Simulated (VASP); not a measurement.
# Ti2H (Amm2) in VASP: a series of runs

Runs on Ti2H. Level: PBE. Tasks: single point, relaxation of cell and atoms.

Program: VASP 6.6.1. These are calculated values, not measurements. Logs are shortened: lines on timing, memory, paths and dates and some standing lists are left out, and cuts for length are marked.

**1. The cell of the first run**

Symmetry: Amm2, No. 38, orthorhombic system. Conventional cell: a = 4.387 Å, b = 7.027 Å, c = 4.601 Å, α = 90.00°, β = 90.00°, γ = 90.00°. Ti (site symmetry 1) has 1 H at 1.42 Å within 1.9 Å. H (site symmetry m) has 1 H at 1.31 Å and 2 Ti at 1.42 Å within 1.8 Å.

The cell was built from a structure type or drawn by symmetry, and may not be a known phase.

**2. Single point, PBE**

Input file INCAR:

```
ALGO = Normal
EDIFF = 1E-6
ENCUT = 500
GGA = PE
GGA_COMPAT = False
ISIF = 2
ISMEAR = 0
LASPH = True
LCHARG = False
LREAL = False
LWAVE = False
NBANDS = 34
NELM = 120
PREC = Accurate
SIGMA = 0.1
```

Input file KPOINTS:

```
k-points
0
Gamma
  4 4 4
```

Input file POSCAR:

```
Ti2H
1.0
    4.3868839900      0.0000000000      0.0000000000
    0.0000000000      3.5136274800      2.3003161500
    0.0000000000     -3.5136274800      2.3003161500
Ti H
4 2
Direct
    0.7279488900      0.8155191400      0.3514322000
    0.2720511100      0.3514322000      0.8155191400
    0.7279488900      0.3514322000      0.8155191400
    0.2720511100      0.8155191400      0.3514322000
    0.5000000000      0.4393124800      0.6258472200
    0.5000000000      0.6258472200      0.4393124800
```

Potentials or basis: VASP PAW PBE potentials, release 64 (Ti_sv, H).

Run with:

```sh
$ cat potpaw_PBE.64/Ti_sv/POTCAR potpaw_PBE.64/H/POTCAR > POTCAR
$ mpirun -np 1 vasp_std > vasp.out
```

OUTCAR:

```text
EDIFF = 1E-6
   ENCUT = 500
   GGA = PE
   ISIF = 2
   ISMEAR = 0
   LASPH = True
   LREAL = False
   NELM = 120
   PREC = Accurate

 ion  position               nearest neighbor table
   1  0.728  0.816  0.351-   6 1.42   4 2.00   3 2.31   3 2.31   4 2.39
   2  0.272  0.351  0.816-   5 1.42   3 2.00   4 2.31   4 2.31   3 2.39
   3  0.728  0.351  0.816-   5 1.42   2 2.00   1 2.31   1 2.31   2 2.39
   4  0.272  0.816  0.351-   6 1.42   1 2.00   2 2.31   2 2.31   1 2.39
   5  0.500  0.439  0.626-   2 1.42   3 1.42
   6  0.500  0.626  0.439-   1 1.42   4 1.42

  LATTYP: Found a base centered orthorhombic cell.
 ALAT       =     4.6006323000
 B/A-ratio  =     1.5274541632
 C/A-ratio  =     0.9535393624

  Lattice vectors:

 A1 = (   0.0000000000,   3.5136274800,   2.3003161500)
 A2 = (   0.0000000000,  -3.5136274800,   2.3003161500)
 A3 = (   4.3868839900,   0.0000000000,   0.0000000000)

Analysis of symmetry for initial positions (statically):
=====================================================================
 Subroutine PRICEL returns:
 Original cell was already a primitive cell.

 Routine SETGRP: Setting up the symmetry group for a
 base centered orthorhombic supercell.

 Subroutine GETGRP returns: Found  4 space group operations
 (whereof  4 operations were pure point group operations)
 out of a pool of  8 trial point group operations.

The static configuration has the point symmetry C_2v.

Analysis of symmetry for dynamics (positions and initial velocities):
=====================================================================
 Subroutine PRICEL returns:
 Original cell was already a primitive cell.

 Routine SETGRP: Setting up the symmetry group for a
 base centered orthorhombic supercell.

 Subroutine GETGRP returns: Found  4 space group operations
 (whereof  4 operations were pure point group operations)
 out of a pool of  8 trial point group operations.

The dynamic configuration has the point symmetry C_2v.

 Subroutine INISYM returns: Found  4 space group operations
 (whereof  4 operations are pure point group operations),
 and found     1 'primitive' translations

----------------------------------------------------------------------------------------

                                     Primitive cell

  volume of cell :      70.9136

  direct lattice vectors                    reciprocal lattice vectors
     4.386883990  0.000000000  0.000000000     0.227952233  0.000000000  0.000000000
     0.000000000  3.513627480  2.300316150     0.000000000  0.142303076  0.217361427
     0.000000000 -3.513627480  2.300316150     0.000000000 -0.142303076  0.217361427

  length of vectors
     4.386883990  4.199646706  4.199646706     0.227952233  0.259800222  0.259800222

  position of ions in fractional coordinates (direct lattice)
     0.727948890  0.815519140  0.351432200
     0.272051110  0.351432200  0.815519140
     0.727948890  0.351432200  0.815519140
     0.272051110  0.815519140  0.351432200
     0.500000000  0.439312480  0.625847220
     0.500000000  0.625847220  0.439312480

  ion indices of the primitive-cell ions
   primitive index   ion index
                 1           1
                 2           2
                 3           3
                 4           4
                 5           5
                 6           6

----------------------------------------------------------------------------------------

 KPOINTS: k-points

Automatic generation of k-mesh.
 Grid dimensions read from file:
 generate k-points for:    4    4    4

 Generating k-lattice:

  Cartesian coordinates                     Fractional coordinates (reciprocal lattice)
     0.056988058  0.000000000  0.000000000     0.250000000  0.000000000  0.000000000
     0.000000000  0.035575769  0.054340357     0.000000000  0.250000000  0.000000000
     0.000000000 -0.035575769  0.054340357     0.000000000  0.000000000  0.250000000

  Length of vectors
     0.056988058  0.064950055  0.064950055

  Shift w.r.t. Gamma in fractional coordinates (k-lattice)
     0.000000000  0.000000000  0.000000000

 Subroutine IBZKPT returns following result:
 ===========================================

 Found     21 irreducible k-points:

 Following reciprocal coordinates:
            Coordinates               Weight
  0.000000  0.000000  0.000000      1.000000
  0.250000  0.000000  0.000000      2.000000
  0.500000  0.000000  0.000000      1.000000
  0.000000  0.250000  0.000000      4.000000
  0.250000  0.250000  0.000000      8.000000
  0.500000  0.250000  0.000000      4.000000
[... 13 lines left out ...]
  0.250000  0.500000  0.500000      2.000000
  0.500000  0.500000  0.500000      1.000000
   k-points           NKPTS =     21   k-points in BZ     NKDIM =     21   number of bands    NBANDS=     34
   number of dos      NEDOS =    301   number of ions     NIONS =      6
   total plane-waves  NPLWV =  32768
   dimension x,y,z NGX =    32 NGY =   32 NGZ =   32
   dimension x,y,z NGXF=    64 NGYF=   64 NGZF=   64
   ions per type =               4   2
   NGX,Y,Z   is equivalent  to a cutoff of  12.13, 12.67, 12.67 a.u.
   NGXF,Y,Z  is equivalent  to a cutoff of  24.25, 25.33, 25.33 a.u.
 SYSTEM =  unknown system
   PREC   = accura    normal or accurate (medium, high low for compatibility)
   ISTART =      0    job   : 0-new  1-cont  2-samecut
   ICHARG =      2    charge: 1-file 2-atom 10-const
   ISPIN  =      1    spin polarized calculation?
   LNONCOLLINEAR =      F non collinear calculations
   LSORBIT =      F    spin-orbit coupling
   LASPH  =      T    aspherical Exc in radial PAW
   ENCUT  =  500.0 eV  36.75 Ry    6.06 a.u.   8.00  7.66  7.66*2*pi/ulx,y,z
   NELM   =    120;   NELMIN=  2; NELMDL= -5     # of ELM steps
   EDIFF  = 0.1E-05   stopping-criterion for ELM
   LREAL  =      F    real-space projection
   EDIFFG = 0.1E-04   stopping-criterion for IOM
   NSW    =      0    number of steps for IOM
   IBRION =     -1    ionic relax: 0-MD 1-quasi-New 2-CG
   NFREE  =      0    steps in history (QN), initial steepest desc. (CG)
   ISIF   =      2    stress and relaxation
   ISYM   =      2    0-nonsym 1-usesym 2-fastsym
   POTIM  = 0.5000    time-step for ionic-motion
   TEBEG  =    0.0;   TEEND  =   0.0 temperature during run
   PSTRESS=    0.0 pullay stress
   NELECT =      50.0000    total number of electrons
   NUPDOWN=      -1.0000    fix difference up-down
   EMIN   =  10.00;   EMAX   =-10.00  energy-range for DOS
   EFERMI =   0.00;   METHOD = LEGACY
   ISMEAR =     0;   SIGMA  =   0.10  broadening in eV -4-tet -1-fermi 0-gaus
   EFERMI_NEDOS =   21; number of points for ismear=-14 and -15
   IALGO  =     38    algorithm
   IMIX   =      4    mixing-type and parameters
     AMIX     =   0.40;   BMIX     =  1.00
     AMIX_MAG =   1.60;   BMIX_MAG =  1.00
  volume/ion in A,a.u.               =      11.82        79.76
  Fermi-wavevector in a.u.,A,eV,Ry     =   1.457097  2.753513 28.886947  2.123131
  Thomas-Fermi vector in A             =   2.573938
   LORBIT       =      0    0 simple, 1 ext, 2 COOP (PROOUT), +10 PAW based schemes
   GGA     = PE    functional components
   LHFCALC =     F    Hartree Fock is set to
   AEXX    =    0.0000 exact exchange contribution
   IVDW    =     0    specifies the selected vdW correction
   LEPSILON=     F    determine dielectric tensor
   LRPA    =     F    only Hartree local field effects (RPA)
 non-spin polarized calculation
 Gauss-broadening in eV      SIGMA  =   0.10
  energy-cutoff  :      500.00
  volume of cell :       70.91
 maximum number of plane-waves:      1816
 NGX is ok and might be reduce to    32
   NGX = 15   NGY = 15   NGZ = 15

 number of electron      49.9999982 magnetization

 Free energy of the ion-electron system (eV)
  ---------------------------------------------------
  ext. energy  EPLUGINS =         0.00000000
  ---------------------------------------------------
  free energy    TOTEN  =       -26.40151588 eV

  energy without entropy =      -26.36179699  energy(sigma->0) =      -26.38165643

 E-fermi :   7.9497     XC(G=0): -11.2185

 val. band max:        7.9410288846   @ k =   0.2500   0.5000   0.0000
 cond. band min:       7.9519529261   @ k =   0.0000   0.2500   0.2500
 fundamental gap:      0.0109240416
 Fermi energy:         7.9497029460

 k-point     1 :       0.0000    0.0000    0.0000
  band No.  band energies     occupation
      1     -48.7102      2.00000
      2     -48.2326      2.00000
      3     -47.6663      2.00000
      4     -47.2295      2.00000
      5     -26.6821      2.00000
      6     -26.2523      2.00000
[... 26 lines left out ...]
     33      12.1703      0.00000
     34      12.4335      0.00000

 k-point     2 :       0.2500    0.0000    0.0000
  band No.  band energies     occupation
      1     -48.6443      2.00000
      2     -48.1711      2.00000
      3     -47.7474      2.00000
      4     -47.3047      2.00000
      5     -26.3210      2.00000
      6     -25.9378      2.00000
[... 26 lines left out ...]
     33      11.3144      0.00000
     34      11.9452      0.00000

 k-point     3 :       0.5000    0.0000    0.0000
  band No.  band energies     occupation
      1     -48.5642      2.00000
      2     -48.0969      2.00000
      3     -47.8427      2.00000
      4     -47.3925      2.00000
      5     -25.8304      2.00000
      6     -25.7286      2.00000
[... 26 lines left out ...]
     33      11.1436      0.00000
     34      11.6178      0.00000
[... 593 lines left out ...]
 k-point    20 :       0.2500    0.5000    0.5000
  band No.  band energies     occupation
      1     -48.6358      2.00000
      2     -48.1786      2.00000
      3     -47.7415      2.00000
      4     -47.3100      2.00000
      5     -26.2977      2.00000
      6     -25.9640      2.00000
[... 26 lines left out ...]
     33      11.5182      0.00000
     34      11.5238      0.00000

 k-point    21 :       0.5000    0.5000    0.5000
  band No.  band energies     occupation
      1     -48.5559      2.00000
      2     -48.1042      2.00000
      3     -47.8365      2.00000
      4     -47.3980      2.00000
      5     -25.8062      2.00000
      6     -25.7455      2.00000
[... 26 lines left out ...]
     33      11.0642      0.00000
     34      11.2305      0.00000

------------------------ aborting loop because EDIFF is reached ----------------------------------------

  FORCE on cell =-STRESS in cart. coord.  units (eV):
  Direction    XX          YY          ZZ          XY          YZ          ZX
  --------------------------------------------------------------------------------------
  -------------------------------------------------------------------------------------
  Total       39.8080676     11.3281267     22.1228372      0.0000000      0.0000000      0.0000000
  in kB      899.3987695    255.9406635    499.8296512      0.0000000      0.0000000      0.0000000
  external PRESSURE =     551.7230281 kB  Pullay stress =       0.0000000 kB

 VOLUME and BASIS-vectors are now :
 -----------------------------------------------------------------------------
  energy-cutoff  :      500.00
  volume of cell :       70.91
      direct lattice vectors                 reciprocal lattice vectors
     4.386883990  0.000000000  0.000000000     0.227952233  0.000000000  0.000000000
     0.000000000  3.513627480  2.300316150     0.000000000  0.142303076  0.217361427
     0.000000000 -3.513627480  2.300316150     0.000000000 -0.142303076  0.217361427

 POSITION                                       TOTAL-FORCE (eV/Angst)
 -----------------------------------------------------------------------------------
      3.19343      1.63063      2.68436         7.139826      3.250657      0.827385
      1.19346     -1.63063      2.68436        -7.139826     -3.250657      0.827385
      3.19343     -1.63063      2.68436         7.139826     -3.250657      0.827385
      1.19346      1.63063      2.68436        -7.139826      3.250657      0.827385
      2.19344     -0.65541      2.45020         0.000000      6.182385     -1.654769
      2.19344      0.65541      2.45020         0.000000     -6.182385     -1.654769
 -----------------------------------------------------------------------------------
    total drift:                                0.000000     -0.000000     -0.000817

  FREE ENERGIE OF THE ION-ELECTRON SYSTEM (eV)
  ---------------------------------------------------
  free  energy   TOTEN  =       -26.4015158769 eV

  energy  without entropy=      -26.3617969862  energy(sigma->0) =      -26.38165643
```

Wall time 36 s (1 thread of Intel Xeon Platinum 8124M at 3.00GHz (Skylake/Cascade Lake), shared host); peak memory 0.19 GiB.

What came out:

| Item | Value |
| --- | --- |
| Free energy | -26.4015 eV |
| Pressure | 55.2 GPa |
| Largest force | 7.889 eV/Å |
| Band gap on the k mesh | zero (bands 25 and 26 overlap by 0.86 eV) |

Forces on the atoms (eV/Å):
```
Ti   7.140  3.251  0.827
Ti  -7.140 -3.251  0.827
Ti   7.140 -3.251  0.827
Ti  -7.140  3.251  0.827
H    0.000  6.182 -1.655
H    0.000 -6.182 -1.655
```

Stress tensor (GPa, compression positive):
```
89.94  0.00  0.00
 0.00 25.59  0.00
 0.00  0.00 49.98
```

Caveat: the k points lie up to 0.41 Å⁻¹ apart, too coarse for converged energies and pressures of a metal; forces of over 1 eV/Å act on the atoms, so gaps and moduli don't describe the material at rest.

**3. Relaxation of cell and atoms, PBE**

Input file INCAR:

```
PREC = Accurate ; ENCUT = 500
EDIFF = 1E-7 ; ISMEAR = 0
SIGMA = 0.1 ; LREAL = F
LASPH = T ; NELM = 120
ALGO = Normal ; ISIF = 3
LWAVE = F ; LCHARG = F
GGA = PE ; IBRION = 2
NSW = 90 ; EDIFFG = -0.04
GGA_COMPAT = F ; NELMIN = 4
```

Input file KPOINTS:

```
Automatic mesh
0
Gamma
  4 4 4
```

POSCAR is that of step 2.

Potentials or basis: VASP PAW PBE potentials, release 64 (Ti_sv, H).

Run with:

```sh
$ cat potpaw_PBE.64/Ti_sv/POTCAR potpaw_PBE.64/H/POTCAR > POTCAR
$ mpirun -np 1 vasp_std > vasp.out
```

It took 16 min on 1 thread of Intel Xeon Platinum 8124M at 3.00GHz (Skylake/Cascade Lake), shared host; peak memory 0.21 GiB.

It converged, with:

- Free energy: -35.9182 eV
- Relaxed volume: 13.30 Å³/atom
- Relaxed cell: a = 5.383 Å, b = 3.850 Å, c = 3.850 Å, α = 90.25°, β = 90.00°, γ = 90.00°
- Space group after relaxing (to 0.1 Å): Cmmm (No. 65)
- Energy gained by relaxing: 1586.1 meV/atom
- Ionic steps: 37
- Pressure after relaxing: 0.2 GPa
- Largest force after relaxing: 0.034 eV/Å
- Band gap on the k mesh: zero (bands 25 and 26 overlap by 1.02 eV)

Forces on the atoms (eV/Å):
```
Ti  -0.022 -0.022 -0.010
Ti   0.022  0.022 -0.010
Ti  -0.022  0.022 -0.010
Ti   0.022 -0.022 -0.010
H    0.000 -0.028  0.019
H    0.000  0.028  0.019
```

Stress tensor (GPa, compression positive):
```
-0.17  0.00  0.00
 0.00  0.47  0.00
 0.00  0.00  0.20
```

Step by step:
| step | energy change (eV) | largest force (eV/Å) | pressure (GPa) | volume (Å³) |
| --- | --- | --- | --- | --- |
| 1 | 0.0000 | 7.8887 | 55.15 | 70.91 |
| 2 | -3.4413 | 1.7248 | -5.36 | 120.28 |
| 3 | -5.7123 | 1.9590 | 2.45 | 91.44 |
| 4 | -5.7365 | 1.8817 | 3.25 | 90.57 |
| 5 | -5.7584 | 1.7193 | 4.85 | 88.99 |
| 6 | -6.3617 | 0.8350 | -2.57 | 95.69 |
| 7 | -6.4043 | 0.8378 | -4.78 | 98.57 |
| 8 | -6.6733 | 0.6816 | -2.56 | 93.84 |
| 9 | -6.8307 | 1.6101 | 2.74 | 86.92 |
| 10 | -6.9362 | 1.6362 | 3.29 | 85.64 |
| 11 | -7.1502 | 1.6205 | 5.83 | 81.74 |
| 12 | -6.7744 | 2.1896 | 14.74 | 73.73 |
| 13 | -7.1789 | 1.6279 | 7.14 | 80.16 |
| 14 | -7.4421 | 1.1316 | 3.89 | 81.47 |
| 15 | -7.6250 | 1.0070 | -0.49 | 83.62 |
| 16 | -7.6284 | 1.0284 | -1.00 | 83.92 |
| 17 | -7.7495 | 1.0414 | -1.46 | 83.90 |
| 18 | -8.0675 | 1.0652 | -2.58 | 83.84 |
| 19 | -8.4248 | 0.9951 | -3.77 | 83.70 |
| 20 | -8.6310 | 0.9271 | -2.01 | 81.52 |
| 21 | -8.9193 | 0.8730 | 5.26 | 75.20 |
| 22 | -9.1176 | 0.6530 | 4.23 | 75.83 |
| 23 | -9.2072 | 0.4872 | 3.86 | 76.60 |
| 24 | -9.3229 | 0.3082 | 0.16 | 79.26 |
| 25 | -9.3523 | 0.2789 | -2.98 | 82.01 |
| 26 | -9.4298 | 0.2371 | -1.89 | 81.13 |
| 27 | -9.4611 | 0.2640 | -0.71 | 80.22 |
| 28 | -9.4780 | 0.1673 | 0.31 | 79.42 |
| 29 | -9.4801 | 0.1586 | 0.86 | 79.02 |
| 30 | -9.4862 | 0.1566 | 0.04 | 79.69 |
| 31 | -9.4866 | 0.1558 | -0.24 | 79.93 |
| 32 | -9.4922 | 0.1358 | -0.32 | 80.05 |
| 33 | -9.5021 | 0.0924 | -0.54 | 80.43 |
| 34 | -9.5033 | 0.0926 | -0.64 | 80.59 |
| 35 | -9.5083 | 0.0780 | -0.32 | 80.29 |
| 36 | -9.5147 | 0.0557 | 0.65 | 79.39 |
| 37 | -9.5166 | 0.0342 | 0.17 | 79.78 |

Final structure:
```cif
data_structure
_symmetry_space_group_name_H-M 'P 1'
_symmetry_Int_Tables_number 1
_cell_length_a 5.3826
_cell_length_b 3.8499
_cell_length_c 3.8499
_cell_angle_alpha 90.247
_cell_angle_beta 90.000
_cell_angle_gamma 90.000
_cell_volume 79.78
loop_
_atom_site_label
_atom_site_type_symbol
_atom_site_fract_x
_atom_site_fract_y
_atom_site_fract_z
_atom_site_occupancy
Ti1 Ti 0.74902 0.90036 0.39967 1
Ti2 Ti 0.25098 0.39967 0.90036 1
Ti3 Ti 0.74902 0.39967 0.90036 1
Ti4 Ti 0.25098 0.90036 0.39967 1
H1 H 0.50000 0.16335 0.63565 1
H2 H 0.50000 0.63565 0.16335 1
```

Levels at points of the mesh, in eV from the Fermi level:
```tsv
k point	band 23	band 24	band 25	band 26	band 27	band 28
(0.00, 0.00, 0.00)	-0.99	-0.92	-0.89	-0.49	-0.38	1.66
(0.50, 0.00, 0.00)	-0.86	-0.62	-0.28	0.08	0.13	0.25
(0.00, 0.50, 0.00)	-0.40	-0.27	0.32	0.38	0.41	0.42
(0.50, 0.50, 0.00)	0.48	0.50	0.53	0.56	0.59	0.60
(0.00, 0.50, 0.50)	-0.56	-0.53	-0.34	-0.02	1.66	1.77
(0.50, 0.50, 0.50)	-0.77	-0.69	0.16	0.52	0.86	0.90
```

Caveat: the k points lie up to 0.41 Å⁻¹ apart in the final cell, too coarse for converged energies and pressures of a metal; a cell axis changed by over 15 % at a fixed basis, so the end point is rough.
